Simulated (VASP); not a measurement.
Set up this calculation in VASP 6.6.1, as the native input.

```yaml
Task: single point
Functional: PBE
Potentials_or_basis: VASP PAW PBE potentials, release 64 (Ge_d)
Cutoff: 520 eV
k_mesh: 13 × 13 × 13
Occupations: fermi-dirac, width 0.05 eV
Spin: no spin polarisation
Dipole_correction: no
Further_INCAR_settings: ALGO = Normal; EDIFF = 1e-07; NBANDS = 13
```

The structure of Ge lies in POSCAR:

```
Ge
1.0
    2.6754197873      0.0000000000      0.0000000000
    0.0000000000      2.6754197873      0.0000000000
    0.0000000000      0.0000000000      2.6754197873
Ge
1
Direct
    0.0000000000      0.0000000000      0.0000000000
```

This cell differs from its parent crystal: volume scaled by 0.96.

One way to write it, as run:

INCAR

```
  ALGO = Normal
  EDIFF = 1E-7
  ENCUT = 520
  GGA = PE
  ISIF = 2
  ISMEAR = -1
  LASPH = T
  LCHARG = F
  LREAL = F
  LWAVE = F
  NBANDS = 13
  NELM = 80
  PREC = Accurate
  SIGMA = 0.05
```

KPOINTS

```
k-points
0
Gamma
  13 13 13
```

Potentials or basis: VASP PAW PBE potentials, release 64 (Ge_d).

The run is started by

```console
$ cat potpaw_PBE.64/Ge_d/POTCAR > POTCAR
$ mpirun -np 1 vasp_std > vasp.out
```

Results of the run:

| Quantity | Value |
| --- | --- |
| Pressure | 3.1 GPa |
| Band gap on the k mesh | zero (band 7 reaches 13.13 eV, above the bottom of band 8 at 4.00 eV) |

It took 26 s on 1 thread of Intel Xeon 8259CL (shared host), peak memory 0.13 GiB.
